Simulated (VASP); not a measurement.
# TaMo2C3 (P4mm) in VASP: notebook

The runs below take TaMo2C3 through single point, relaxation of cell and atoms, with PBE.

All numbers are computed with VASP 6.6.1; they aren't measurements. Logs are shortened: lines on timing, memory, paths and dates and some standing lists are left out, and cuts for length are marked.

### Step 1. The cell of the first run

Symmetry: P4mm, No. 99, tetragonal system. Conventional cell: a = 3.465 Å, b = 3.465 Å, c = 6.860 Å, α = 90.00°, β = 90.00°, γ = 90.00°. Within 3.5 Å of Ta (site symmetry 4mm) lie 4 C at 2.46 Å and 5 Mo at 2.61 to 3.30 Å and 4 Ta at 3.46 Å. Mo (site symmetry 4mm) has 5 C at 2.01 to 2.05 Å within 2.7 Å. Within 2.7 Å of Mo (site symmetry 4mm) lie 4 C at 2.00 Å and 1 Ta at 2.61 Å. C (site symmetry 4mm) has 1 Mo at 2.05 Å and 4 Ta at 2.46 Å within 2.7 Å. Within 2.7 Å of C (site symmetry 2mm) lie 4 Mo at 2.00 to 2.01 Å and 4 C at 2.45 Å.

The cell was generated, and may not be a known phase.

### Step 2. Single point, PBE

INCAR

```
PREC     = Accurate       # precision mode
ENCUT    = 520            # plane-wave cutoff, eV
EDIFF    = 1E-6           # SCF threshold, eV
ISMEAR   = 0              # smearing method
SIGMA    = 0.1            # smearing width, eV
LREAL    = False          # projectors in reciprocal space
LASPH    = True           # aspherical terms in the spheres
NELM     = 60             # most SCF steps
ALGO     = Normal         # electronic algorithm
ISIF     = 2              # what is computed and relaxed
LWAVE    = False          # write WAVECAR
LCHARG   = False          # write CHGCAR
GGA      = PE             # functional
NBANDS   = 34             # bands
```

KPOINTS

```
Automatic mesh
0
Gamma
  4 4 4
```

POSCAR

```
TaMo2C3
1.0
    3.4645582226      0.0000000000      0.0000000000
    0.0000000000      3.4645582226      0.0000000000
    0.0000000000      0.0000000000      6.8599720899
Ta Mo C
1 2 3
Direct
    0.5000000000      0.5000000000      0.3371623262
    0.0000000000      0.0000000000      0.6603464865
    0.5000000000      0.5000000000     -0.0439042261
    0.0000000000      0.0000000000      0.3613380397
    0.0000000000      0.5000000000      0.8096404718
    0.5000000000      0.0000000000      0.8096404718
```

Potentials or basis: VASP PAW PBE potentials, release 64 (Ta_pv, Mo_sv, C).

Started as:

```sh
$ cat potpaw_PBE.64/Ta_pv/POTCAR potpaw_PBE.64/Mo_sv/POTCAR potpaw_PBE.64/C/POTCAR > POTCAR
$ mpirun -np 1 vasp_std > vasp.out
```

OUTCAR:

```text
PREC = Accurate
   ENCUT = 520
   EDIFF = 1E-6
   ISMEAR = 0
   LREAL = False
   LASPH = True
   NELM = 60
   ISIF = 2
   GGA = PE

 ion  position               nearest neighbor table
   1  0.500  0.500  0.337-   4 2.46   4 2.46   4 2.46   4 2.46   3 2.61   2 3.30   2 3.30   2 3.30
                             2 3.30
   2  0.000  0.000  0.660-   5 2.01   6 2.01   5 2.01   6 2.01   4 2.05   3 3.18   3 3.18   3 3.18
                             3 3.18   1 3.30   1 3.30   1 3.30   1 3.30
   3  0.500  0.500  0.956-   5 2.00   6 2.00   6 2.00   5 2.00   1 2.61   2 3.18   2 3.18   2 3.18
                             2 3.18
   4  0.000  0.000  0.361-   2 2.05   1 2.46   1 2.46   1 2.46   1 2.46
   5  0.000  0.500  0.810-   3 2.00   3 2.00   2 2.01   2 2.01
   6  0.500  0.000  0.810-   3 2.00   3 2.00   2 2.01   2 2.01

  LATTYP: Found a simple tetragonal cell.
 ALAT       =     3.4645582226
 C/A-ratio  =     1.9800423746

  Lattice vectors:

 A1 = (   3.4645582226,   0.0000000000,   0.0000000000)
 A2 = (   0.0000000000,   3.4645582226,   0.0000000000)
 A3 = (   0.0000000000,   0.0000000000,   6.8599720899)

Analysis of symmetry for initial positions (statically):
=====================================================================
 Subroutine PRICEL returns:
 Original cell was already a primitive cell.

 Routine SETGRP: Setting up the symmetry group for a
 simple tetragonal supercell.

 Subroutine GETGRP returns: Found  8 space group operations
 (whereof  8 operations were pure point group operations)
 out of a pool of 16 trial point group operations.

The static configuration has the point symmetry C_4v.

Analysis of symmetry for dynamics (positions and initial velocities):
=====================================================================
 Subroutine PRICEL returns:
 Original cell was already a primitive cell.

 Routine SETGRP: Setting up the symmetry group for a
 simple tetragonal supercell.

 Subroutine GETGRP returns: Found  8 space group operations
 (whereof  8 operations were pure point group operations)
 out of a pool of 16 trial point group operations.

The dynamic configuration has the point symmetry C_4v.

 Subroutine INISYM returns: Found  8 space group operations
 (whereof  8 operations are pure point group operations),
 and found     1 'primitive' translations

----------------------------------------------------------------------------------------

                                     Primitive cell

  volume of cell :      82.3414

  direct lattice vectors                    reciprocal lattice vectors
     3.464558223  0.000000000  0.000000000     0.288637089  0.000000000  0.000000000
     0.000000000  3.464558223  0.000000000     0.000000000  0.288637089  0.000000000
     0.000000000  0.000000000  6.859972090     0.000000000  0.000000000  0.145773188

  length of vectors
     3.464558223  3.464558223  6.859972090     0.288637089  0.288637089  0.145773188

  position of ions in fractional coordinates (direct lattice)
     0.500000000  0.500000000  0.337162326
     0.000000000  0.000000000  0.660346487
     0.500000000  0.500000000  0.956095774
     0.000000000  0.000000000  0.361338040
     0.000000000  0.500000000  0.809640472
     0.500000000  0.000000000  0.809640472

  ion indices of the primitive-cell ions
   primitive index   ion index
                 1           1
                 2           2
                 3           3
                 4           4
                 5           5
                 6           6

----------------------------------------------------------------------------------------

 KPOINTS: Automatic mesh

Automatic generation of k-mesh.
 Grid dimensions read from file:
 generate k-points for:    4    4    4

 Generating k-lattice:

  Cartesian coordinates                     Fractional coordinates (reciprocal lattice)
     0.072159272  0.000000000  0.000000000     0.250000000  0.000000000  0.000000000
     0.000000000  0.072159272  0.000000000     0.000000000  0.250000000  0.000000000
     0.000000000  0.000000000  0.036443297     0.000000000  0.000000000  0.250000000

  Length of vectors
     0.072159272  0.072159272  0.036443297

  Shift w.r.t. Gamma in fractional coordinates (k-lattice)
     0.000000000  0.000000000  0.000000000

 Subroutine IBZKPT returns following result:
 ===========================================

 Found     18 irreducible k-points:

 Following reciprocal coordinates:
            Coordinates               Weight
  0.000000  0.000000  0.000000      1.000000
  0.250000  0.000000  0.000000      4.000000
  0.500000  0.000000  0.000000      2.000000
  0.250000  0.250000  0.000000      4.000000
  0.500000  0.250000  0.000000      4.000000
  0.500000  0.500000  0.000000      1.000000
[... 10 lines left out ...]
  0.500000  0.250000  0.500000      4.000000
  0.500000  0.500000  0.500000      1.000000
   k-points           NKPTS =     18   k-points in BZ     NKDIM =     18   number of bands    NBANDS=     34
   number of dos      NEDOS =    301   number of ions     NIONS =      6
   total plane-waves  NPLWV =  42336
   dimension x,y,z NGX =    28 NGY =   28 NGZ =   54
   dimension x,y,z NGXF=    56 NGYF=   56 NGZF=  108
   ions per type =               1   2   3
   NGX,Y,Z   is equivalent  to a cutoff of  13.44, 13.44, 13.09 a.u.
   NGXF,Y,Z  is equivalent  to a cutoff of  26.87, 26.87, 26.17 a.u.
 SYSTEM =  unknown system
   PREC   = accura    normal or accurate (medium, high low for compatibility)
   ISTART =      0    job   : 0-new  1-cont  2-samecut
   ICHARG =      2    charge: 1-file 2-atom 10-const
   ISPIN  =      1    spin polarized calculation?
   LNONCOLLINEAR =      F non collinear calculations
   LSORBIT =      F    spin-orbit coupling
   LASPH  =      T    aspherical Exc in radial PAW
   ENCUT  =  520.0 eV  38.22 Ry    6.18 a.u.   6.44  6.44 12.76*2*pi/ulx,y,z
   NELM   =     60;   NELMIN=  2; NELMDL= -5     # of ELM steps
   EDIFF  = 0.1E-05   stopping-criterion for ELM
   LREAL  =      F    real-space projection
   EDIFFG = 0.1E-04   stopping-criterion for IOM
   NSW    =      0    number of steps for IOM
   IBRION =     -1    ionic relax: 0-MD 1-quasi-New 2-CG
   NFREE  =      0    steps in history (QN), initial steepest desc. (CG)
   ISIF   =      2    stress and relaxation
   ISYM   =      2    0-nonsym 1-usesym 2-fastsym
   POTIM  = 0.5000    time-step for ionic-motion
   TEBEG  =    0.0;   TEEND  =   0.0 temperature during run
   PSTRESS=    0.0 pullay stress
   NELECT =      51.0000    total number of electrons
   NUPDOWN=      -1.0000    fix difference up-down
   EMIN   =  10.00;   EMAX   =-10.00  energy-range for DOS
   EFERMI =   0.00;   METHOD = LEGACY
   ISMEAR =     0;   SIGMA  =   0.10  broadening in eV -4-tet -1-fermi 0-gaus
   EFERMI_NEDOS =   21; number of points for ismear=-14 and -15
   IALGO  =     38    algorithm
   IMIX   =      4    mixing-type and parameters
     AMIX     =   0.40;   BMIX     =  1.00
     AMIX_MAG =   1.60;   BMIX_MAG =  1.00
  volume/ion in A,a.u.               =      13.72        92.61
  Fermi-wavevector in a.u.,A,eV,Ry     =   1.395486  2.637086 26.495735  1.947382
  Thomas-Fermi vector in A             =   2.518933
   LORBIT       =      0    0 simple, 1 ext, 2 COOP (PROOUT), +10 PAW based schemes
   GGA     = PE    functional components
   LHFCALC =     F    Hartree Fock is set to
   AEXX    =    0.0000 exact exchange contribution
   IVDW    =     0    specifies the selected vdW correction
   LEPSILON=     F    determine dielectric tensor
   LRPA    =     F    only Hartree local field effects (RPA)
 non-spin polarized calculation
 Gauss-broadening in eV      SIGMA  =   0.10
  energy-cutoff  :      520.00
  volume of cell :       82.34
 maximum number of plane-waves:      2241
 NGX is ok and might be reduce to    28

 number of electron      51.0000001 magnetization

 Free energy of the ion-electron system (eV)
  ---------------------------------------------------
  ext. energy  EPLUGINS =         0.00000000
  ---------------------------------------------------
  free energy    TOTEN  =       -55.72731085 eV

  energy without entropy =      -55.70593068  energy(sigma->0) =      -55.71662076

 E-fermi :   7.3725     XC(G=0): -11.7518

 val. band max:        7.3296626515   @ k =   0.5000   0.0000   0.2500
 cond. band min:       7.4047592775   @ k =   0.5000   0.0000   0.0000
 fundamental gap:      0.0750966261
 Fermi energy:         7.3725177163

 k-point     1 :       0.0000    0.0000    0.0000
  band No.  band energies     occupation
      1     -53.7160      2.00000
      2     -53.6614      2.00000
      3     -28.0279      2.00000
      4     -28.0037      2.00000
      5     -28.0037      2.00000
      6     -27.9131      2.00000
[... 26 lines left out ...]
     33      12.3831      0.00000
     34      12.4115      0.00000

 k-point     2 :       0.2500    0.0000    0.0000
  band No.  band energies     occupation
      1     -53.7070      2.00000
      2     -53.6636      2.00000
      3     -28.0922      2.00000
      4     -28.0717      2.00000
      5     -27.9774      2.00000
      6     -27.8917      2.00000
[... 26 lines left out ...]
     33      11.9900      0.00000
     34      12.1722      0.00000

 k-point     3 :       0.5000    0.0000    0.0000
  band No.  band energies     occupation
      1     -53.6960      2.00000
      2     -53.6678      2.00000
      3     -28.1570      2.00000
      4     -28.1322      2.00000
      5     -27.9399      2.00000
      6     -27.9022      2.00000
[... 26 lines left out ...]
     33      10.9806      0.00000
     34      12.8432      0.00000
[... 482 lines left out ...]
 k-point    17 :       0.5000    0.2500    0.5000
  band No.  band energies     occupation
      1     -53.6926      2.00000
      2     -53.6644      2.00000
      3     -28.1538      2.00000
      4     -28.1061      2.00000
      5     -27.9644      2.00000
      6     -27.9452      2.00000
[... 26 lines left out ...]
     33      11.1615      0.00000
     34      11.4767      0.00000

 k-point    18 :       0.5000    0.5000    0.5000
  band No.  band energies     occupation
      1     -53.6892      2.00000
      2     -53.6610      2.00000
      3     -28.1597      2.00000
      4     -28.1597      2.00000
      5     -27.9433      2.00000
      6     -27.9311      2.00000
[... 26 lines left out ...]
     33      10.7747      0.00000
     34      10.8442      0.00000

------------------------ aborting loop because EDIFF is reached ----------------------------------------

  FORCE on cell =-STRESS in cart. coord.  units (eV):
  Direction    XX          YY          ZZ          XY          YZ          ZX
  --------------------------------------------------------------------------------------
  -------------------------------------------------------------------------------------
  Total        0.1871498      0.1871498      0.1459979      0.0000000      0.0000000      0.0000000
  in kB        3.6415121      3.6415121      2.8407908      0.0000000      0.0000000      0.0000000
  external PRESSURE =       3.3746050 kB  Pullay stress =       0.0000000 kB

 VOLUME and BASIS-vectors are now :
 -----------------------------------------------------------------------------
  energy-cutoff  :      520.00
  volume of cell :       82.34
      direct lattice vectors                 reciprocal lattice vectors
     3.464558223  0.000000000  0.000000000     0.288637089  0.000000000  0.000000000
     0.000000000  3.464558223  0.000000000     0.000000000  0.288637089  0.000000000
     0.000000000  0.000000000  6.859972090     0.000000000  0.000000000  0.145773188

 POSITION                                       TOTAL-FORCE (eV/Angst)
 -----------------------------------------------------------------------------------
      1.73228      1.73228      2.31292         0.000000      0.000000     -0.029853
      0.00000      0.00000      4.52996         0.000000     -0.000000     -0.051203
      1.73228      1.73228      6.55879         0.000000     -0.000000      0.059137
      0.00000      0.00000      2.47877         0.000000     -0.000000      0.002827
      0.00000      1.73228      5.55411         0.000000     -0.000000      0.009546
      1.73228      0.00000      5.55411        -0.000000     -0.000000      0.009546
 -----------------------------------------------------------------------------------
    total drift:                                0.000000      0.000000     -0.000941

  FREE ENERGIE OF THE ION-ELECTRON SYSTEM (eV)
  ---------------------------------------------------
  free  energy   TOTEN  =       -55.7273108479 eV

  energy  without entropy=      -55.7059306778  energy(sigma->0) =      -55.71662076
```

Wall time 86 s (1 thread of AMD EPYC 7R43 (Zen 3), shared host); peak memory 0.18 GiB.

Results:

- Free energy: -55.7273 eV
- Pressure: 0.3 GPa
- Largest force: 0.059 eV/Å
- Band gap on the k mesh: zero (an odd number of electrons rules out a gap without spin polarisation)

Forces on the atoms (eV/Å):
```
Ta   0.000  0.000 -0.030
Mo   0.000  0.000 -0.051
Mo   0.000  0.000  0.059
C    0.000  0.000  0.003
C    0.000  0.000  0.010
C    0.000  0.000  0.010
```

Caveat: the k points lie up to 0.45 Å⁻¹ apart, too coarse for converged energies and pressures of a metal; spin-orbit coupling is left out, which moves the levels of the heavy elements; an odd number of electrons without spin polarisation forces a metal; a magnetic or distorted state may lie lower.

### Step 3. Single point, PBE

This run uses another cell than the first one, of 17.69 Å³/atom.

INCAR

```
  ALGO = Normal
  EDIFF = 1E-6
  ENCUT = 520
  GGA = PE
  ISIF = 2
  ISMEAR = 0
  LASPH = True
  LCHARG = True
  LELF = True
  LREAL = False
  LVHAR = True
  LWAVE = False
  NBANDS = 34
  NELM = 100
  PREC = Accurate
  SIGMA = 0.1
```

KPOINTS

```
k-points
0
Gamma
  4 4 4
```

POSCAR

```
TaMo2C3
1.0
    4.2940474400      0.0000000000      0.0000000000
    0.0000000000      4.2940474400      0.0000000000
    0.0000000000      0.0000000000      5.7564940100
Ta Mo C
1 2 3
Direct
    0.5000000000      0.5000000000      0.5699483100
    0.0000000000      0.0000000000      0.5906674900
    0.5000000000      0.5000000000      0.0608994100
    0.0000000000      0.0000000000      0.3181171000
    0.0000000000      0.5000000000      0.6972956300
    0.5000000000      0.0000000000      0.6972956300
```

Potentials or basis: VASP PAW PBE potentials, release 64 (Ta_pv, Mo_sv, C).

Started as:

```sh
$ cat potpaw_PBE.64/Ta_pv/POTCAR potpaw_PBE.64/Mo_sv/POTCAR potpaw_PBE.64/C/POTCAR > POTCAR
$ mpirun -np 1 vasp_std > vasp.out
```

It took 1.8 min on 1 thread of AMD EPYC 7R43 (Zen 3), shared host; peak memory 0.21 GiB.

The run converged. Its results:

```yaml
Free_energy: -49.8189 eV
Pressure: -9.2 GPa
Largest_force: 13.631 eV/Å
Band_gap_on_the_k_mesh: zero (an odd number of electrons rules out a gap without spin polarisation)
```

Forces on the atoms (eV/Å):
```
Ta    0.000   0.000   1.838
Mo    0.000   0.000  13.631
Mo    0.000   0.000  -1.301
C     0.000   0.000 -13.126
C     0.000   0.000  -0.521
C     0.000   0.000  -0.521
```

Stress tensor (GPa, compression positive):
```
-18.82   0.00   0.00
  0.00 -18.82   0.00
  0.00   0.00   9.94
```

Levels at points of the mesh, in eV from the Fermi level:
| k point | band 21 | band 22 | band 23 | band 24 | band 25 | band 26 | band 27 | band 28 | band 29 | band 30 |
| --- | --- | --- | --- | --- | --- | --- | --- | --- | --- | --- |
| (0.00, 0.00, 0.00) | -2.22 | -1.90 | -1.73 | -0.70 | -0.70 | 0.09 | 0.11 | 0.95 | 0.95 | 1.45 |
| (0.50, 0.00, 0.00) | -2.40 | -2.29 | -1.49 | -0.97 | -0.70 | 0.00 | 0.48 | 0.64 | 1.59 | 1.74 |
| (0.50, 0.50, 0.00) | -2.38 | -1.57 | -0.98 | -0.98 | -0.22 | 0.32 | 0.34 | 0.34 | 1.49 | 2.07 |
| (0.00, 0.00, 0.50) | -2.04 | -1.40 | -0.57 | -0.19 | -0.19 | 0.02 | 0.39 | 0.39 | 0.58 | 0.59 |
| (0.50, 0.00, 0.50) | -2.07 | -1.25 | -0.96 | -0.60 | -0.17 | -0.05 | -0.03 | 0.00 | 0.30 | 0.96 |
| (0.50, 0.50, 0.50) | -2.55 | -1.06 | -1.06 | -0.87 | -0.08 | 0.27 | 0.49 | 0.67 | 0.67 | 1.32 |

Caveat: the k points lie up to 0.37 Å⁻¹ apart, too coarse for converged energies and pressures of a metal; atoms lie so close that the PAW spheres overlap strongly, which falsifies energies and pressures; spin-orbit coupling is left out, which moves the levels of the heavy elements; an odd number of electrons without spin polarisation forces a metal; a magnetic or distorted state may lie lower.

### Step 4. Single point, PBE

This run uses another cell than the first one, of 12.48 Å³/atom.

INCAR

```
PREC = Accurate
ENCUT = 520
EDIFF = 1E-7
ISMEAR = 0
SIGMA = 0.1
LREAL = False
LASPH = True
NELM = 100
ALGO = Normal
ISIF = 2
LWAVE = False
LCHARG = True
GGA = PE
LELF = True
LVHAR = True
NBANDS = 34
```

KPOINTS

```
regular mesh
0
Gamma
  6 6 4
```

POSCAR

```
TaMo2C3
1.0
    3.0302107891      0.0000000000      0.0000000000
    0.0000000000      3.0302107891      0.0000000000
    0.0000000000      0.0000000000      8.1558858119
Ta Mo C
1 2 3
Direct
    0.5000000000      0.5000000000      0.3538990442
    0.0000000000      0.0000000000      0.6256174967
    0.5000000000      0.5000000000      0.9879355115
    0.0000000000      0.0000000000      0.3485000649
    0.0000000000      0.5000000000      0.8091357263
    0.5000000000      0.0000000000      0.8091357263
```

Started as:

```sh
$ cat potpaw_PBE.64/Ta_pv/POTCAR potpaw_PBE.64/Mo_sv/POTCAR potpaw_PBE.64/C/POTCAR > POTCAR
$ mpirun -np 1 vasp_std > vasp.out
```

Wall time 2.5 min (1 thread of AMD EPYC 7R43 (Zen 3), shared host); peak memory 0.18 GiB.

The run converged. Its results:

```
Free energy            : -56.7240 eV
Pressure               : 0.4 GPa
Largest force          : 0.047 eV/Å
Band gap on the k mesh : zero (an odd number of electrons rules out a gap without spin polarisation)
```

Forces in eV/Å, atoms in the order of the input:
```
Ta   0.000  0.000 -0.003
Mo   0.000  0.000  0.019
Mo   0.000  0.000  0.047
C    0.000  0.000 -0.017
C    0.000  0.000 -0.022
C    0.000  0.000 -0.022
```

Stress tensor (GPa, compression positive):
```
0.47 0.00 0.00
0.00 0.47 0.00
0.00 0.00 0.33
```

Levels at points of the mesh, in eV from the Fermi level:
```tsv
k point	band 22	band 23	band 24	band 25	band 26	band 27	band 28	band 29
(0.00, 0.00, 0.00)	-1.31	-0.57	-0.57	0.54	0.54	0.59	1.58	1.67
(0.50, 0.00, 0.00)	-2.30	-1.66	-0.40	0.24	0.26	0.52	0.80	2.67
(0.50, 0.50, 0.00)	-2.12	-1.20	-1.20	-0.24	0.41	1.94	1.94	2.19
(0.00, 0.00, 0.50)	-1.40	-0.58	-0.58	0.42	0.94	0.94	1.53	1.60
(0.50, 0.00, 0.50)	-1.84	-1.54	-1.32	0.09	0.46	0.56	1.09	2.68
(0.50, 0.50, 0.50)	-1.65	-1.53	-1.53	-1.21	1.49	2.19	2.28	2.28
```

Caveat: spin-orbit coupling is left out, which moves the levels of the heavy elements; an odd number of electrons without spin polarisation forces a metal; a magnetic or distorted state may lie lower.

(Continued in part 2 of 2.)

The gap in the log of VASP goes by the Fermi energy; the results here count the filled bands.